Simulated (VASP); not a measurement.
# CoO in VASP: a series of runs, part 2 of 3

VASP 6.6.1. Earlier steps stand in the parts before.

**3. Single point, PBE, collinear spin, ferromagnetic start (atoms moved at random)**

File INCAR:

```
  ALGO = Normal
  EDIFF = 1E-6
  ENCUT = 520
  GGA = PE
  ISIF = 2
  ISMEAR = -1
  ISPIN = 2
  LASPH = True
  LCHARG = False
  LMAXMIX = 4
  LORBIT = 11
  LREAL = False
  LWAVE = False
  MAGMOM = 2 0
  NBANDS = 18
  NELM = 150
  PREC = Accurate
  SIGMA = 0.05
```

File KPOINTS:

```
k-points
0
Gamma
  11 11 10
```

File POSCAR:

```
CoO
1.0
    2.8284500000      0.0000000000      0.0000000000
   -1.4142300000      2.4495100000      0.0000000000
    0.0000000000      0.0000000000      2.7217200000
Co O
1 1
Direct
    0.0326350000      0.0325580000      0.5050160000
    0.6565580000      0.3317920000     -0.0039670000
```

Potentials or basis: VASP PAW PBE potentials, release 64 (Co, O).

On the command line:

```sh
$ cat potpaw_PBE.64/Co/POTCAR potpaw_PBE.64/O/POTCAR > POTCAR
$ mpirun -np 1 vasp_std > vasp.out
```

OUTCAR:

```text
EDIFF = 1E-6
   ENCUT = 520
   GGA = PE
   ISIF = 2
   ISMEAR = -1
   ISPIN = 2
   LASPH = True
   LORBIT = 11
   LREAL = False
   NELM = 150
   PREC = Accurate

 ion  position               nearest neighbor table
   1  0.033  0.033  0.505-   2 2.03   2 2.06   2 2.13   2 2.16   2 2.18   2 2.21
   2  0.657  0.332  0.996-   1 2.03   1 2.06   1 2.13   1 2.16   1 2.18   1 2.21

  LATTYP: Found a hexagonal cell.
 ALAT       =     2.8284500000
 C/A-ratio  =     0.9622655518

  Lattice vectors:

 A1 = (   2.8284500000,   0.0000000000,   0.0000000000)
 A2 = (  -1.4142300000,   2.4495100000,   0.0000000000)
 A3 = (   0.0000000000,   0.0000000000,   2.7217200000)

Analysis of symmetry for initial positions (statically):
=====================================================================
 Subroutine PRICEL returns:
 Original cell was already a primitive cell.

 Routine SETGRP: Setting up the symmetry group for a
 hexagonal supercell.

 Subroutine GETGRP returns: Found  1 space group operations
 (whereof  1 operations were pure point group operations)
 out of a pool of 24 trial point group operations.

The static configuration has the point symmetry C_1 .

Analysis of symmetry for dynamics (positions and initial velocities):
=====================================================================
 Subroutine PRICEL returns:
 Original cell was already a primitive cell.

 Routine SETGRP: Setting up the symmetry group for a
 hexagonal supercell.

 Subroutine GETGRP returns: Found  1 space group operations
 (whereof  1 operations were pure point group operations)
 out of a pool of 24 trial point group operations.

The dynamic configuration has the point symmetry C_1 .

Analysis of structural, dynamic, and magnetic symmetry:
=====================================================================
 Subroutine PRICEL returns:
 Original cell was already a primitive cell.

 Routine SETGRP: Setting up the symmetry group for a
 hexagonal supercell.

 Subroutine GETGRP returns: Found  1 space group operations
[... 138 lines left out ...]
 NGX is ok and might be reduce to    24
   NGX = 11   NGY = 11   NGZ = 11

 number of electron      15.0000000 magnetization       2.9992457

 Free energy of the ion-electron system (eV)
  ---------------------------------------------------
  ext. energy  EPLUGINS =         0.00000000
  ---------------------------------------------------
  free energy    TOTEN  =       -12.91816989 eV

  energy without entropy =      -12.89372465  energy(sigma->0) =      -12.90594727

 E-fermi :   8.2150     XC(G=0): -12.5691

 val. band max:        8.2140334553   @ k =  -0.2727  -0.4545   0.1000
 cond. band min:       8.2151971312   @ k =   0.0000   0.2727   0.2000
 fundamental gap:      0.0011636759
 Fermi energy:         8.2149795231

 spin component 1

 k-point     1 :       0.0000    0.0000    0.0000
  band No.  band energies     occupation
      1     -12.3166      1.00000
      2       3.1253      1.00000
      3       3.3046      1.00000
      4       3.8525      1.00000
      5       4.4443      1.00000
      6       5.3164      1.00000
[... 493 lines left out ...]
     17      36.3167      0.00000
     18      37.1378      0.00000

 [... further k-points ...]

 spin component 2

 k-point     1 :       0.0000    0.0000    0.0000
  band No.  band energies     occupation
      1     -11.6666      1.00000
      2       4.4938      1.00000
      3       4.5632      1.00000
      4       5.1534      1.00000
      5       5.6534      1.00000
      6       8.4487      0.00925
[... 493 lines left out ...]
     17      36.9282      0.00000
     18      37.3797      0.00000

 [... further k-points ...]
[... 5 lines left out ...]
  --------------------------------------------------------------------------------------
  -------------------------------------------------------------------------------------
  Total        0.1777951      0.0269060      0.0898157      0.0804186      0.0402206      0.0458741
  in kB       15.1063358      2.2860672      7.6311756      6.8327560      3.4173420      3.8976876
  external PRESSURE =       8.3411929 kB  Pullay stress =       0.0000000 kB

 VOLUME and BASIS-vectors are now :
 -----------------------------------------------------------------------------
  energy-cutoff  :      520.00
  volume of cell :       18.86
      direct lattice vectors                 reciprocal lattice vectors
     2.828450000  0.000000000  0.000000000     0.353550531  0.204123179  0.000000000
    -1.414230000  2.449510000  0.000000000     0.000000000  0.408244914  0.000000000
     0.000000000  0.000000000  2.721720000     0.000000000  0.000000000  0.367414723

 POSITION                                       TOTAL-FORCE (eV/Angst)
 -----------------------------------------------------------------------------------
      0.04626      0.07975      1.37451        -0.256947     -0.273622     -0.061168
      1.38781      0.81273      2.71092         0.256947      0.273622      0.061168
 -----------------------------------------------------------------------------------
    total drift:                               -0.000026     -0.000016     -0.000312

  FREE ENERGIE OF THE ION-ELECTRON SYSTEM (eV)
  ---------------------------------------------------
  free  energy   TOTEN  =       -12.9181698885 eV

  energy  without entropy=      -12.8937246517  energy(sigma->0) =      -12.90594727

 total charge

# of ion       s       p       d       tot
------------------------------------------
    1        0.313   0.398   7.148   7.859
    2        1.564   3.407   0.000   4.971
--------------------------------------------------
tot          1.876   3.805   7.148  12.829

 magnetization (x)

# of ion       s       p       d       tot
------------------------------------------
    1        0.007   0.009   2.531   2.547
    2        0.026   0.379   0.000   0.405
--------------------------------------------------
tot          0.033   0.388   2.531   2.952
```

Run time: 4.5 min. Hardware: 1 thread of Intel Xeon 6975P-C, shared host; peak memory 0.4 GiB.

Results:

| Quantity | Value |
| --- | --- |
| Free energy | -12.9182 eV |
| Pressure | 0.8 GPa |
| Largest force | 0.380 eV/Å |
| Band gap on the k mesh | zero (filled and empty bands overlap) |
| Net moment | 3.00 μB per cell |
| Site moments | Co +2.55; O +0.41 μB |
| Valence electrons inside the program's atomic spheres | Co 7.86; O 4.97 |

Forces in eV/Å, atoms in the order of the input:
```
Co  -0.257 -0.274 -0.061
O    0.257  0.274  0.061
```

Levels at points of the mesh, in eV from the Fermi level:
Spin up:
```
           k point  band 6  band 7  band 8  band 9  band 10  band 11  band 12  band 13
(0.00, 0.00, 0.00)   -2.90   -2.81   -1.19   -0.91     0.75    14.67    15.86    16.55
(0.00, 0.00, 0.50)   -3.18   -2.19   -1.74   -0.78     6.85     6.95    21.16    21.27
```
Spin down:
| k point | band 3 | band 4 | band 5 | band 6 | band 7 | band 8 | band 9 | band 10 |
| --- | --- | --- | --- | --- | --- | --- | --- | --- |
| (0.00, 0.00, 0.00) | -3.65 | -3.06 | -2.56 | 0.23 | 0.29 | 0.44 | 1.04 | 1.46 |
| (0.00, 0.00, 0.50) | -3.48 | -2.55 | -1.13 | -0.88 | -0.08 | 0.42 | 1.45 | 7.39 |

Caveat: the cell differs from its parent crystal (atoms moved at random); a cell with one magnetic atom can't hold antiferromagnetic order, which such compounds often take; semilocal functionals often make such compounds metallic where correlation or magnetic order opens a gap, which also shifts bond lengths.

**4. Single point, PBE**

This run uses another cell than the first one, of 9.43 Å³/atom, 0.962 times its volume.

File INCAR:

```
  PREC = Accurate
  ENCUT = 520
  EDIFF = 1E-7
  ISMEAR = -1
  SIGMA = 0.05
  LREAL = F
  LASPH = T
  NELM = 60
  ALGO = Normal
  ISIF = 2
  LWAVE = F
  LCHARG = T
  GGA = PE
  LELF = T
  LVHAR = T
  NBANDS = 14
```

File KPOINTS:

```
Automatic mesh
0
Gamma
  11 11 10
```

File POSCAR:

```
CoO
1.0
    2.8284500000      0.0000000000      0.0000000000
   -1.4142300000      2.4495100000      0.0000000000
    0.0000000000      0.0000000000      2.7217200000
Co O
1 1
Direct
    0.0000000000      0.0000000000      0.5000000000
    0.6666700000      0.3333300000      0.0000000000
```

On the command line:

```sh
$ cat potpaw_PBE.64/Co/POTCAR potpaw_PBE.64/O/POTCAR > POTCAR
$ mpirun -np 1 vasp_std > vasp.out
```

Run time: 96 s. Hardware: 1 thread of AMD EPYC 7R13, shared host; peak memory 0.15 GiB.

The run converged. Its results:

- Free energy: -12.3718 eV
- Pressure: -12.4 GPa

Stress tensor (GPa, compression positive):
```
-11.75   0.00   0.00
  0.00 -11.75   0.00
  0.00   0.00 -13.77
```

Levels at points of the mesh, in eV from the Fermi level:
| k point | band 5 | band 6 | band 7 | band 8 | band 9 | band 10 | band 11 | band 12 |
| --- | --- | --- | --- | --- | --- | --- | --- | --- |
| (0.00, 0.00, 0.00) | -2.73 | -0.55 | -0.55 | 0.22 | 0.22 | 1.19 | 15.20 | 16.73 |
| (0.00, 0.00, 0.50) | -1.36 | -1.36 | -0.40 | 0.10 | 0.10 | 7.26 | 7.28 | 22.11 |

Caveat: an odd number of electrons without spin polarisation forces a metal; a magnetic or distorted state may lie lower; the run has no spin polarisation; semilocal functionals often make such compounds metallic where correlation or magnetic order opens a gap, which also shifts bond lengths. Spin polarisation is off, so any magnetic state and its effect on volume and gap are missing.

(Part 2 of 3 ends here.)
